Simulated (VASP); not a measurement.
Input of a VASP 6.6.1 run:

Contents of INCAR:

```
SYSTEM = BAs
PREC     = Accurate       ! precision mode
ENCUT    = 420            ! plane-wave cutoff, eV
EDIFF    = 1E-6           ! SCF threshold, eV
ISMEAR   = 0              ! smearing method
SIGMA    = 0.04           ! smearing width, eV
LREAL    = .FALSE.        ! projectors in reciprocal space
LASPH    = .TRUE.         ! aspherical terms in the spheres
NELM     = 120            ! most SCF steps
ALGO     = Normal         ! electronic algorithm
ISIF     = 2              ! what is computed and relaxed
LWAVE    = .FALSE.        ! write WAVECAR
LCHARG   = .FALSE.        ! write CHGCAR
LDIPOL   = .TRUE.       
IDIPOL   = 3            
DIPOL    = 0.5 0.5 0.659
GGA      = PS             ! functional
IVDW     = 12             ! dispersion correction
NBANDS   = 11             ! bands
GGA_COMPAT= .FALSE.      
NELMDL   = -8
```

Contents of KPOINTS:

```
Automatic mesh
0
G
  12 12 1
  0 0 0
```

The input POSCAR:

```
BAs
1.0
    3.3738320620      0.0000000000      0.0000000000
   -1.6869160310      2.9218242738      0.0000000000
    0.0000000000      0.0000000000     21.5400000000
B As
1 1
Direct
    0.3333333333      0.6666666667      0.6596131655
    0.6666666667      0.3333333333      0.6580107653
```

Potentials or basis: VASP PAW PBE potentials, release 64 (B, As).

The run is started by

```console
$ cat potpaw_PBE.64/B/POTCAR potpaw_PBE.64/As/POTCAR > POTCAR
$ mpirun -np 1 vasp_std > vasp.out
```

Task: What does it give for the largest force?

Result: 0.046 eV/Å.

Task: Estimate the band gap on the k mesh.

Result: 0.75 eV.

Task: What does it give for the dispersion energy per atom?

Result: -0.091 eV.

Forces in eV/Å, atoms in the order of the input:
```
B    0.000  0.000 -0.046
As   0.000  0.000  0.046
```

Caveat: semilocal functionals underestimate gaps, and a narrow one can read as zero; the PAW data sets were made with another functional, which shifts forces and pressure a little.

Run time: the PBEsol+D3(BJ) single point behind this (2 atoms in its input) took 55 s on one MPI rank of Intel Xeon 8259CL. The host was shared, so the time is rough.
